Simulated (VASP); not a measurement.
# Ho (Fd-3m) in VASP: single point with LDA

Aim: the single point of Ho with LDA.

All numbers are computed with VASP 6.6.1; they aren't measurements. Logs are shortened: lines on timing, memory, paths and dates and some standing lists are left out, and cuts for length are marked.

### Step 1. The cell of the first run

Symmetry: Fd-3m, No. 227, cubic system. Conventional cell: a = 5.574 Å, b = 5.574 Å, c = 5.574 Å, α = 90.00°, β = 90.00°, γ = 90.00°. Within 3.2 Å of Ho (site symmetry -43m) lie 4 Ho at 2.41 Å.

This isn't the form of Ho at room conditions, which is hcp.

### Step 2. Single point, LDA

The input, INCAR:

```
PREC = Accurate
ENCUT = 690
EDIFF = 1E-6
ISMEAR = -1
SIGMA = 0.13605693000000002
LREAL = False
LASPH = True
NELM = 300
ALGO = All
ISIF = 2
LWAVE = False
LCHARG = False
GGA = CA
NBANDS = 28
GGA_COMPAT = False
LMAXMIX = 6
ISEARCH = 1
KPAR = 4
```

The input, KPOINTS:

```
Automatic mesh
0
Gamma
  8 8 8
```

The input, POSCAR:

```
Ho
1.0
    0.0000000000      2.7871434387      2.7871434387
    2.7871434387      0.0000000000      2.7871434387
    2.7871434387      2.7871434387      0.0000000000
Ho
2
Direct
    0.0000000000      0.0000000000      0.0000000000
    0.2500000000      0.2500000000      0.2500000000
```

Potentials or basis: VASP PAW PBE potentials, release 64 (Ho).

On the command line:

```bash
> cat potpaw_PBE.64/Ho/POTCAR > POTCAR
> mpirun -np 4 vasp_std > vasp.out
```

OUTCAR:

```text
PREC = Accurate
   ENCUT = 690
   EDIFF = 1E-6
   ISMEAR = -1
   LREAL = False
   LASPH = True
   NELM = 300
   ISIF = 2
   GGA = CA

 ion  position               nearest neighbor table
   1  0.000  0.000  0.000-   2 2.41   2 2.41   2 2.41   2 2.41
   2  0.250  0.250  0.250-   1 2.41   1 2.41   1 2.41   1 2.41

  LATTYP: Found a face centered cubic cell.
 ALAT       =     5.5742868774

  Lattice vectors:

 A1 = (   0.0000000000,   2.7871434387,   2.7871434387)
 A2 = (   2.7871434387,   0.0000000000,   2.7871434387)
 A3 = (   2.7871434387,   2.7871434387,   0.0000000000)

Analysis of symmetry for initial positions (statically):
=====================================================================
 Subroutine PRICEL returns:
 Original cell was already a primitive cell.

 Routine SETGRP: Setting up the symmetry group for a
 face centered cubic supercell.

 Subroutine GETGRP returns: Found 48 space group operations
 (whereof 24 operations were pure point group operations)
 out of a pool of 48 trial point group operations.

The static configuration has the point symmetry T_d .
 The point group associated with its full space group is O_h .

Analysis of symmetry for dynamics (positions and initial velocities):
=====================================================================
 Subroutine PRICEL returns:
 Original cell was already a primitive cell.

 Routine SETGRP: Setting up the symmetry group for a
 face centered cubic supercell.

 Subroutine GETGRP returns: Found 48 space group operations
 (whereof 24 operations were pure point group operations)
 out of a pool of 48 trial point group operations.

The dynamic configuration has the point symmetry T_d .
 The point group associated with its full space group is O_h .

 Subroutine INISYM returns: Found 48 space group operations
 (whereof 24 operations are pure point group operations),
 and found     1 'primitive' translations

----------------------------------------------------------------------------------------

                                     Primitive cell

  volume of cell :      43.3020

  direct lattice vectors                    reciprocal lattice vectors
     0.000000000  2.787143439  2.787143439    -0.179395145  0.179395145  0.179395145
     2.787143439  0.000000000  2.787143439     0.179395145 -0.179395145  0.179395145
     2.787143439  2.787143439  0.000000000     0.179395145  0.179395145 -0.179395145

  length of vectors
     3.941616051  3.941616051  3.941616051     0.310721505  0.310721505  0.310721505

  position of ions in fractional coordinates (direct lattice)
     0.000000000  0.000000000  0.000000000
     0.250000000  0.250000000  0.250000000

  ion indices of the primitive-cell ions
   primitive index   ion index
                 1           1
                 2           2

----------------------------------------------------------------------------------------

 KPOINTS: Automatic mesh

Automatic generation of k-mesh.
 Grid dimensions read from file:
 generate k-points for:    8    8    8

 Generating k-lattice:

  Cartesian coordinates                     Fractional coordinates (reciprocal lattice)
    -0.022424393  0.022424393  0.022424393     0.125000000  0.000000000  0.000000000
     0.022424393 -0.022424393  0.022424393     0.000000000  0.125000000  0.000000000
     0.022424393  0.022424393 -0.022424393     0.000000000  0.000000000  0.125000000

  Length of vectors
     0.038840188  0.038840188  0.038840188

  Shift w.r.t. Gamma in fractional coordinates (k-lattice)
     0.000000000  0.000000000  0.000000000

 Subroutine IBZKPT returns following result:
 ===========================================

 Found     29 irreducible k-points:

 Following reciprocal coordinates:
            Coordinates               Weight
  0.000000  0.000000  0.000000      1.000000
  0.125000  0.000000  0.000000      8.000000
  0.250000  0.000000  0.000000      8.000000
  0.375000  0.000000  0.000000      8.000000
  0.500000  0.000000  0.000000      4.000000
  0.125000  0.125000  0.000000      6.000000
[... 16 lines left out ...]
  0.500000  0.250000  0.125000     48.000000
 -0.375000  0.250000  0.125000     24.000000
 [... further k-points ...]
   k-points           NKPTS =     29   k-points in BZ     NKDIM =     29   number of bands    NBANDS=     28
   number of dos      NEDOS =    301   number of ions     NIONS =      2
   total plane-waves  NPLWV =  46656
   dimension x,y,z NGX =    36 NGY =   36 NGZ =   36
   dimension x,y,z NGXF=    72 NGYF=   72 NGZF=   72
   ions per type =               2
   NGX,Y,Z   is equivalent  to a cutoff of  15.18, 15.18, 15.18 a.u.
   NGXF,Y,Z  is equivalent  to a cutoff of  30.37, 30.37, 30.37 a.u.
 SYSTEM =  unknown system
   PREC   = accura    normal or accurate (medium, high low for compatibility)
   ISTART =      0    job   : 0-new  1-cont  2-samecut
   ICHARG =      2    charge: 1-file 2-atom 10-const
   ISPIN  =      1    spin polarized calculation?
   LNONCOLLINEAR =      F non collinear calculations
   LSORBIT =      F    spin-orbit coupling
   LASPH  =      T    aspherical Exc in radial PAW
   ENCUT  =  690.0 eV  50.71 Ry    7.12 a.u.   8.44  8.44  8.44*2*pi/ulx,y,z
   NELM   =    300;   NELMIN=  2; NELMDL= -5     # of ELM steps
   EDIFF  = 0.1E-05   stopping-criterion for ELM
   LREAL  =      F    real-space projection
[... 7 lines left out ...]
   TEBEG  =    0.0;   TEEND  =   0.0 temperature during run
   PSTRESS=    0.0 pullay stress
   NELECT =      42.0000    total number of electrons
   NUPDOWN=      -1.0000    fix difference up-down
   EMIN   =  10.00;   EMAX   =-10.00  energy-range for DOS
   EFERMI =   0.00;   METHOD = LEGACY
   ISMEAR =    -1;   SIGMA  =   0.14  broadening in eV -4-tet -1-fermi 0-gaus
   EFERMI_NEDOS =   21; number of points for ismear=-14 and -15
   IALGO  =     58    algorithm
   IMIX   =      4    mixing-type and parameters
     AMIX     =   0.40;   BMIX     =  1.00
     AMIX_MAG =   1.60;   BMIX_MAG =  1.00
  volume/ion in A,a.u.               =      21.65       146.11
  Fermi-wavevector in a.u.,A,eV,Ry     =   1.620523  3.062345 35.730201  2.626096
  Thomas-Fermi vector in A             =   2.714448
   LORBIT       =      0    0 simple, 1 ext, 2 COOP (PROOUT), +10 PAW based schemes
   GGA     = CA    functional components
   LHFCALC =     F    Hartree Fock is set to
   AEXX    =    0.0000 exact exchange contribution
   IVDW    =     0    specifies the selected vdW correction
   LEPSILON=     F    determine dielectric tensor
   LRPA    =     F    only Hartree local field effects (RPA)
 non-spin polarized calculation
  energy-cutoff  :      690.00
  volume of cell :       43.30
 maximum number of plane-waves:      1812
 NGX is ok and might be reduce to    36

 number of electron      42.0000001 magnetization

 Free energy of the ion-electron system (eV)
  ---------------------------------------------------
  ext. energy  EPLUGINS =         0.00000000
  ---------------------------------------------------
  free energy    TOTEN  =        -8.98810744 eV

  energy without entropy =       -7.85318146  energy(sigma->0) =       -8.42064445

 E-fermi :   2.8941     XC(G=0): -12.0288

 val. band max:        2.8732808735   @ k =  -0.3750   0.3750   0.0000
 cond. band min:       2.8946267574   @ k =  -0.3750   0.1250   0.0000
 fundamental gap:      0.0213458839
 Fermi energy:         2.8941037948

 k-point     1 :       0.0000    0.0000    0.0000
  band No.  band energies     occupation
      1     -44.3887      2.00000
      2     -42.2434      2.00000
      3     -20.4922      2.00000
      4     -20.4922      2.00000
      5     -20.4922      2.00000
      6     -17.6237      2.00000
[... 20 lines left out ...]
     27       5.8958      0.00000
     28       5.8958      0.00000

 k-point     2 :       0.1250    0.0000    0.0000
  band No.  band energies     occupation
      1     -44.3343      2.00000
      2     -42.3119      2.00000
      3     -20.5616      2.00000
      4     -20.5616      2.00000
      5     -20.5113      2.00000
      6     -17.5771      2.00000
[... 20 lines left out ...]
     27       6.3388      0.00000
     28       6.3467      0.00000

 k-point     3 :       0.2500    0.0000    0.0000
  band No.  band energies     occupation
      1     -44.1854      2.00000
      2     -42.4946      2.00000
      3     -20.7137      2.00000
      4     -20.7137      2.00000
      5     -20.5703      2.00000
      6     -17.4385      2.00000
[... 20 lines left out ...]
     27       6.3945      0.00000
     28       6.6199      0.00000

 k-point     4 :       0.3750    0.0000    0.0000
  band No.  band energies     occupation
      1     -43.9963      2.00000
      2     -42.7171      2.00000
      3     -20.8491      2.00000
      4     -20.8491      2.00000
      5     -20.6443      2.00000
      6     -17.2660      2.00000
[... 20 lines left out ...]
     27       5.8865      0.00000
     28       5.8920      0.00000

 k-point     5 :       0.5000    0.0000    0.0000
  band No.  band energies     occupation
      1     -43.8957      2.00000
      2     -42.8316      2.00000
      3     -20.9012      2.00000
      4     -20.9012      2.00000
      5     -20.6783      2.00000
      6     -17.1854      2.00000
[... 20 lines left out ...]
     27       5.3744      0.00000
     28       5.3746      0.00000

 k-point     6 :       0.1250    0.1250    0.0000
  band No.  band energies     occupation
      1     -44.3153      2.00000
      2     -42.3355      2.00000
      3     -20.6485      2.00000
      4     -20.6485      2.00000
      5     -20.3689      2.00000
      6     -17.7516      2.00000
[... 463 lines left out ...]
      5     -19.0473      2.00000
      6     -19.0473      2.00000
[... 20 lines left out ...]
     27       7.7624      0.00000
     28       7.9826      0.00000

 k-point    22 :       0.3750    0.2500    0.1250
  band No.  band energies     occupation
      1     -44.0500      2.00000
      2     -42.6549      2.00000
      3     -21.0829      2.00000
      4     -20.8966      2.00000
      5     -20.1090      2.00000
      6     -17.9267      2.00000
[... 20 lines left out ...]
     27       6.1961      0.00000
     28       7.0267      0.00000

 k-point    23 :       0.5000    0.2500    0.1250
  band No.  band energies     occupation
      1     -43.8579      2.00000
      2     -42.8737      2.00000
      3     -21.2770      2.00000
      4     -21.0147      2.00000
      5     -19.9555      2.00000
      6     -17.9861      2.00000
[... 20 lines left out ...]
     27       6.2254      0.00000
     28       7.1874      0.00000

 k-point    24 :      -0.3750    0.2500    0.1250
  band No.  band energies     occupation
      1     -43.7473      2.00000
      2     -42.9953      2.00000
      3     -21.3469      2.00000
      4     -21.0683      2.00000
      5     -19.8940      2.00000
      6     -18.0011      2.00000
[... 20 lines left out ...]
     27       6.1962      0.00000
     28       7.2907      0.00000

 [... further k-points ...]
[... 5 lines left out ...]
  --------------------------------------------------------------------------------------
  -------------------------------------------------------------------------------------
  Total        0.3428241      0.3428241      0.3428241     -0.0000000      0.0000000     -0.0000000
  in kB       12.6845191     12.6845191     12.6845191     -0.0000000      0.0000000     -0.0000000
  external PRESSURE =      12.6845191 kB  Pullay stress =       0.0000000 kB

 VOLUME and BASIS-vectors are now :
 -----------------------------------------------------------------------------
  energy-cutoff  :      690.00
  volume of cell :       43.30
      direct lattice vectors                 reciprocal lattice vectors
     0.000000000  2.787143439  2.787143439    -0.179395145  0.179395145  0.179395145
     2.787143439  0.000000000  2.787143439     0.179395145 -0.179395145  0.179395145
     2.787143439  2.787143439  0.000000000     0.179395145  0.179395145 -0.179395145

 POSITION                                       TOTAL-FORCE (eV/Angst)
 -----------------------------------------------------------------------------------
      0.00000      0.00000      0.00000        -0.000000     -0.000000     -0.000000
      1.39357      1.39357      1.39357         0.000000      0.000000      0.000000
 -----------------------------------------------------------------------------------
    total drift:                                0.000000      0.000000      0.000000

  FREE ENERGIE OF THE ION-ELECTRON SYSTEM (eV)
  ---------------------------------------------------
  free  energy   TOTEN  =        -8.9881074419 eV

  energy  without entropy=       -7.8531697857  energy(sigma->0) =       -8.42063861
```

Run time: 100 s. Hardware: 4 MPI ranks of Intel Xeon Platinum 8259CL at 2.50GHz (Skylake/Cascade Lake), shared host; peak memory 0.24 GiB.

What came out:

| Item | Value |
| --- | --- |
| Free energy | -8.9881 eV |
| Pressure | 1.3 GPa |
| Band gap on the k mesh | zero (bands 21 and 22 overlap by 0.19 eV) |

Caveat: the PAW data sets were made with another functional, which shifts forces and pressure a little; spin-orbit coupling is left out, which moves the levels of the heavy elements; semilocal functionals describe open f shells poorly, which spoils levels, moments and volumes. Spin polarisation is off, so any magnetic state and its effect on volume and gap are missing.

The gap in the log of VASP goes by the Fermi energy; the results here count the filled bands.